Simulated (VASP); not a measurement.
KZnI3, 5 atoms in the cell. The structure is tetragonal, space group I-4m2 (No. 119). Conventional cell: a = 4.362 Å, b = 4.362 Å, c = 19.807 Å, α = 90.00°, β = 90.00°, γ = 90.00°. K (site symmetry -4m2) has 8 I at 3.56 Å and 4 K at 4.36 Å within 4.7 Å. Zn (site symmetry -4m2) has 8 I at 3.08 to 3.85 Å within 4.1 Å. Within 4.7 Å of I (site symmetry 2mm) lie 7 I at 3.55 to 4.36 Å and 4 K at 3.56 Å and 2 Zn at 3.85 Å. Within 4.1 Å of I (site symmetry -4m2) lie 4 Zn at 3.08 Å and 4 I at 3.85 Å. The cell was generated, and may not be a known phase.

```yaml
Program: VASP 6.6.1
Task: single point
Functional: PBE
Potentials_or_basis: VASP PAW PBE potentials, release 64 (K_sv, Zn, I)
Cutoff: 500 eV
k_mesh: 3 × 3 × 3
Occupations: gaussian, width 0.15 eV
Spin: no spin polarisation
Dipole_correction: no
Further_INCAR_settings: ALGO = Normal; EDIFF = 1e-06; NBANDS = 29
```

Potentials or basis: VASP PAW PBE potentials, release 64 (K_sv, Zn, I).

The run is started by

```console
$ cat potpaw_PBE.64/K_sv/POTCAR potpaw_PBE.64/Zn/POTCAR potpaw_PBE.64/I/POTCAR > POTCAR
$ mpirun -np 1 vasp_std > vasp.out
```

Hardware: 1 thread of Intel Xeon 8481C (shared host).

Task: How long does it take, and how much memory?

Result: Run time: 4.9 min on 1 thread of Intel Xeon 8481C (shared host), peak memory 0.91 GiB. Counts: scf iterations 17, k points 6.
